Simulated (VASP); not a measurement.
A run of VASP 6.6.1:

File INCAR:

```
PREC = Accurate
ENCUT = 500
EDIFF = 1E-8
ISMEAR = -1
SIGMA = 0.15
LREAL = F
LASPH = T
NELM = 120
ALGO = Normal
ISIF = 2
LWAVE = F
LCHARG = T
GGA = RP
IBRION = 8
NSW = 1
GGA_COMPAT = F
```

KPOINTS

```
regular mesh
0
Gamma
  16 16 16
```

The input POSCAR:

```
Au
1.0
    0.0000000000      2.0994561374      2.0994561374
    2.0994561374      0.0000000000      2.0994561374
    2.0994561374      2.0994561374      0.0000000000
Au
1
Direct
    0.0000000000      0.0000000000      0.0000000000
```

Potentials or basis: VASP PAW PBE potentials, release 64 (Au).

The run is started by

```bash
$ cat potpaw_PBE.64/Au/POTCAR > POTCAR
$ mpirun -np 1 vasp_std > vasp.out
```

Hardware: 1 thread of Intel(R) Xeon(R) Processor (Emerald Rapids), on a shared host.

Question: Estimate the wall time of this run.

Answer: Wall time 51 s on 1 thread of Intel(R) Xeon(R) Processor (Emerald Rapids), on a shared host, peak memory 0.25 GiB. Counts: scf iterations 26, k points 145.
